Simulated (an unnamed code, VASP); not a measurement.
**Li: VASP beside the unnamed code**

```xyz
1
Lattice="2.8577 0.0000 0.0000 0.0000 2.8577 0.0000 0.0000 0.0000 2.8577" Properties=species:S:1:pos:R:3 pbc="T T T"
Li    0.0000    0.0000    0.0000
```

Alike in both runs: task relaxation of cell and atoms; functional LDA; k mesh 11 × 11 × 11; occupations fermi-dirac, width 0.1 eV; no spin polarisation.

```csv
,VASP,unnamed code
version,VASP 6.6.1,unnamed code
potentials or method,"VASP PAW LDA potentials, release 64 (Li_sv), cutoff 600 eV","plane waves (420 eV) with PAW, scalar-relativistic"
valence electrons in the cell,3,3
```

VASP gave:

* relaxed volume (Å³/atom): 18.68
* relaxed cell length with the largest relative difference (Å): 2.654

Question: What did the unnamed code give for the same quantities?

Answer: Relaxed volume (Å³/atom): 19.05; relaxed cell length with the largest relative difference (Å): 2.671.

LDA's correlation is that of Perdew and Zunger in VASP and of Perdew and Wang (1992) in the unnamed code.

Noted on VASP's run: the cutoff is short for stress, so the pressure is rough; the volume moved by over 15 %.
